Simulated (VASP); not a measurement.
# HgTe (F-43m) in VASP: single point with LDA

Aim: the single point of HgTe with LDA.

Everything below comes from runs of VASP 6.6.1. Logs are shortened: lines on timing, memory, paths and dates and some standing lists are left out, and cuts for length are marked.

**1. The cell of the first run**

The structure is cubic, space group F-43m (No. 216). The conventional cell has a = 6.435 Å, b = 6.435 Å, c = 6.435 Å, α = 90.00°, β = 90.00°, γ = 90.00°. Within 3.7 Å of Hg (site symmetry -43m) lie 4 Te at 2.79 Å. Within 3.7 Å of Te (site symmetry -43m) lie 4 Hg at 2.79 Å.

**2. Single point, LDA**

File POSCAR:

```
HgTe
1.0
    0.0000000000      3.2176058754      3.2176058754
    3.2176058754      0.0000000000      3.2176058754
    3.2176058754      3.2176058754      0.0000000000
Hg Te
1 1
Direct
    0.0000000000      0.0000000000      0.0000000000
    0.2500000000      0.2500000000      0.2500000000
```

File INCAR.step1:

```
PREC = Accurate
ENCUT = 400
EDIFF = 1E-6
ISMEAR = 0
SIGMA = 0.1
LREAL = False
LASPH = True
NELM = 120
ALGO = Normal
ISIF = 2
LWAVE = False
LCHARG = True
NBANDS = 16
GGA_COMPAT = False
NEDOS = 2001
LORBIT = 11
```

File KPOINTS.step1:

```
regular mesh
0
Gamma
  12 12 12
```

File INCAR.step2:

```
PREC = Accurate
ENCUT = 400
EDIFF = 1E-6
ISMEAR = -5
SIGMA = 0.1
LREAL = False
LASPH = True
NELM = 120
ALGO = Normal
ISIF = 2
LWAVE = False
LCHARG = False
LORBIT = 10
NBANDS = 16
NEDOS = 2001
ICHARG = 11
GGA_COMPAT = False
```

File KPOINTS.step2:

```
regular mesh
0
Gamma
  18 18 18
```

Potentials or basis: VASP PAW LDA potentials, release 64 (Hg, Te).

Run with:

```console
> cat potpaw_LDA.64/Hg/POTCAR potpaw_LDA.64/Te/POTCAR > POTCAR
> cp INCAR.step1 INCAR
> cp KPOINTS.step1 KPOINTS
> mpirun -np 1 vasp_std > vasp.out
> cp INCAR.step2 INCAR
> cp KPOINTS.step2 KPOINTS
> mpirun -np 1 vasp_std > vasp.out
```

OUTCAR:

```text
PREC = Accurate
   ENCUT = 400
   EDIFF = 1E-6
   ISMEAR = -5
   LREAL = False
   LASPH = True
   NELM = 120
   ISIF = 2
   LORBIT = 10
   ICHARG = 11

 ion  position               nearest neighbor table
   1  0.000  0.000  0.000-   2 2.79   2 2.79   2 2.79   2 2.79
   2  0.250  0.250  0.250-   1 2.79   1 2.79   1 2.79   1 2.79

  LATTYP: Found a face centered cubic cell.
 ALAT       =     6.4352117508

  Lattice vectors:

 A1 = (   0.0000000000,   3.2176058754,   3.2176058754)
 A2 = (   3.2176058754,   0.0000000000,   3.2176058754)
 A3 = (   3.2176058754,   3.2176058754,   0.0000000000)

Analysis of symmetry for initial positions (statically):
=====================================================================
 Subroutine PRICEL returns:
 Original cell was already a primitive cell.

 Routine SETGRP: Setting up the symmetry group for a
 face centered cubic supercell.

 Subroutine GETGRP returns: Found 24 space group operations
 (whereof 24 operations were pure point group operations)
 out of a pool of 48 trial point group operations.

The static configuration has the point symmetry T_d .

Analysis of symmetry for dynamics (positions and initial velocities):
=====================================================================
 Subroutine PRICEL returns:
 Original cell was already a primitive cell.

 Routine SETGRP: Setting up the symmetry group for a
 face centered cubic supercell.

 Subroutine GETGRP returns: Found 24 space group operations
 (whereof 24 operations were pure point group operations)
 out of a pool of 48 trial point group operations.

The dynamic configuration has the point symmetry T_d .

 Subroutine INISYM returns: Found 24 space group operations
 (whereof 24 operations are pure point group operations),
 and found     1 'primitive' translations

----------------------------------------------------------------------------------------

                                     Primitive cell

  volume of cell :      66.6237

  direct lattice vectors                    reciprocal lattice vectors
     0.000000000  3.217605875  3.217605875    -0.155395042  0.155395042  0.155395042
     3.217605875  0.000000000  3.217605875     0.155395042 -0.155395042  0.155395042
     3.217605875  3.217605875  0.000000000     0.155395042  0.155395042 -0.155395042
[... 90 lines left out ...]
   IBRION =     -1    ionic relax: 0-MD 1-quasi-New 2-CG
   NFREE  =      0    steps in history (QN), initial steepest desc. (CG)
   ISIF   =      2    stress and relaxation
   ISYM   =      2    0-nonsym 1-usesym 2-fastsym
   POTIM  = 0.5000    time-step for ionic-motion
   TEBEG  =    0.0;   TEEND  =   0.0 temperature during run
   PSTRESS=    0.0 pullay stress
   NELECT =      18.0000    total number of electrons
   NUPDOWN=      -1.0000    fix difference up-down
   EMIN   =  10.00;   EMAX   =-10.00  energy-range for DOS
   EFERMI =   0.00;   METHOD = LEGACY
   ISMEAR =    -5;   SIGMA  =   0.10  broadening in eV -4-tet -1-fermi 0-gaus
   EFERMI_NEDOS =   21; number of points for ismear=-14 and -15
   IALGO  =     38    algorithm
   IMIX   =      4    mixing-type and parameters
     AMIX     =   0.40;   BMIX     =  1.00
     AMIX_MAG =   1.60;   BMIX_MAG =  1.00
  volume/ion in A,a.u.               =      33.31       224.80
  Fermi-wavevector in a.u.,A,eV,Ry     =   1.058334  1.999962 15.239494  1.120071
  Thomas-Fermi vector in A             =   2.193640
   LORBIT       =     10    0 simple, 1 ext, 2 COOP (PROOUT), +10 PAW based schemes
   GGA     = CA    functional components
   LHFCALC =     F    Hartree Fock is set to
   AEXX    =    0.0000 exact exchange contribution
   IVDW    =     0    specifies the selected vdW correction
   LEPSILON=     F    determine dielectric tensor
   LRPA    =     F    only Hartree local field effects (RPA)
 non-spin polarized calculation
 Fermi weights with tetrahedron method with Bloechl corrections
  energy-cutoff  :      400.00
  volume of cell :       66.62
 maximum number of plane-waves:      1243
 NGX is ok and might be reduce to    30

 number of electron      17.9999992 magnetization

 Free energy of the ion-electron system (eV)
  ---------------------------------------------------
  ext. energy  EPLUGINS =         0.00000000
  ---------------------------------------------------
  free energy    TOTEN  =        -5.03949795 eV

  energy without entropy =       -5.03949795  energy(sigma->0) =       -5.03949795

 E-fermi :   3.0473     XC(G=0):  -9.1588

 val. band max:        3.0462090038   @ k =   0.0000   0.0000   0.0000
 cond. band min:       3.0462090455   @ k =   0.0000   0.0000   0.0000
 fundamental gap:      0.0000000417
 Fermi energy:         3.0473129006

 k-point     1 :       0.0000    0.0000    0.0000
  band No.  band energies     occupation
      1      -9.0916      2.00000
      2      -4.4076      2.00000
      3      -4.4076      2.00000
      4      -4.4076      2.00000
      5      -3.8555      2.00000
      6      -3.8555      2.00000
[... 433 lines left out ...]
      3      -4.3305      2.00000
      4      -4.2644      2.00000
      5      -3.8672      2.00000
      6      -3.8483      2.00000
[... 8 lines left out ...]
     15      11.1250      0.00000
     16      11.8237      0.00000

 [... further k-points ...]

------------------------ aborting loop because EDIFF is reached ----------------------------------------

  FORCE on cell =-STRESS in cart. coord.  units (eV):
  Direction    XX          YY          ZZ          XY          YZ          ZX
  --------------------------------------------------------------------------------------
  -------------------------------------------------------------------------------------
  Total        0.1039641      0.1039641      0.1039641      0.0000000      0.0000000     -0.0000000
  in kB        2.5001459      2.5001459      2.5001459      0.0000000      0.0000000     -0.0000000
  external PRESSURE =       2.5001459 kB  Pullay stress =       0.0000000 kB

 VOLUME and BASIS-vectors are now :
 -----------------------------------------------------------------------------
  energy-cutoff  :      400.00
  volume of cell :       66.62
      direct lattice vectors                 reciprocal lattice vectors
     0.000000000  3.217605875  3.217605875    -0.155395042  0.155395042  0.155395042
     3.217605875  0.000000000  3.217605875     0.155395042 -0.155395042  0.155395042
     3.217605875  3.217605875  0.000000000     0.155395042  0.155395042 -0.155395042

 POSITION                                       TOTAL-FORCE (eV/Angst)
 -----------------------------------------------------------------------------------
      0.00000      0.00000      0.00000         0.000000      0.000000      0.000000
      1.60880      1.60880      1.60880        -0.000000     -0.000000     -0.000000
 -----------------------------------------------------------------------------------
    total drift:                                0.000000      0.000000      0.000000

  FREE ENERGIE OF THE ION-ELECTRON SYSTEM (eV)
  ---------------------------------------------------
  free  energy   TOTEN  =        -5.0394979481 eV

  energy  without entropy=       -5.0394979481  energy(sigma->0) =       -5.03949795

 total charge

# of ion       s       p       d       tot
------------------------------------------
    1        0.759   0.436   9.350  10.545
    2        1.376   1.977   0.037   3.389
--------------------------------------------------
tot          2.134   2.413   9.387  13.934
```

OUTCAR.step1:

```text
PREC = Accurate
   ENCUT = 400
   EDIFF = 1E-6
   ISMEAR = 0
   LREAL = False
   LASPH = True
[... 681 lines left out ...]
    total drift:                                0.000000      0.000000      0.000000

  FREE ENERGIE OF THE ION-ELECTRON SYSTEM (eV)
  ---------------------------------------------------
  free  energy   TOTEN  =        -5.0383897912 eV

  energy  without entropy=       -5.0382382713  energy(sigma->0) =       -5.03831403

 total charge

# of ion       s       p       d       tot
------------------------------------------
    1        0.759   0.436   9.350  10.545
    2        1.376   1.977   0.036   3.389
--------------------------------------------------
tot          2.134   2.413   9.387  13.934
```

Wall time 4.8 min (1 thread of Intel Xeon 8481C, shared host); peak memory 0.26 GiB.

What came out:

- Valence electrons inside the program's atomic spheres: Hg 10.54; Te 3.39

Caveat: spin-orbit coupling is left out, which moves the levels of the heavy elements.
